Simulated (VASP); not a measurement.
Input of a VASP 6.6.1 run:

INCAR

```
SYSTEM = Te2HPt
ALGO = Normal
DIPOL = 0.5 0.5 0.321
EDIFF = 1E-6
ENCUT = 400
GGA = PE
GGA_COMPAT = .False.
IDIPOL = 3
ISIF = 2
ISMEAR = 0
ISPIN = 2
IVDW = 12
LASPH = .True.
LCHARG = .False.
LDIPOL = .True.
LMAXMIX = 4
LORBIT = 11
LREAL = .False.
LWAVE = .False.
MAGMOM = 0 0 0 1
NBANDS = 24
NELM = 200
NELMDL = -8
PREC = Accurate
SIGMA = 0.05
```

KPOINTS

```
k-points
0
Gamma
  9 9 1
  0 0 0
```

Contents of POSCAR:

```
Te2HPt
1.0
    3.9734936749      0.0000000000      0.0000000000
   -1.9867468374      3.4411464642      0.0000000000
    0.0000000000      0.0000000000     19.9167329162
Te Pt H
2 1 1
Direct
    0.6666666667      0.3333333333      0.2008361520
    0.3333333333      0.6666666667      0.3422616021
    0.0000000000      0.0000000000      0.2715488771
    1.0000000000      1.0000000000      0.4677841971
```

Potentials or basis: VASP PAW PBE potentials, release 64 (Te, Pt, H).

The run is started by

```bash
$ cat potpaw_PBE.64/Te/POTCAR potpaw_PBE.64/Pt/POTCAR potpaw_PBE.64/H/POTCAR > POTCAR
$ mpirun -np 1 vasp_std > vasp.out
```

(1) Estimate the largest force.

(2) Predict the site moments.

## Answers

(1) 0.037 eV/Å.

(2) Te +0.02, +0.01; Pt +0.02; H +0.38 μB.

The PBE+D3(BJ) single point behind this (4 atoms in its input) took 52 min (wall time) on one MPI rank of Intel Xeon 8259CL. The host was shared with other jobs, which can slow a run.
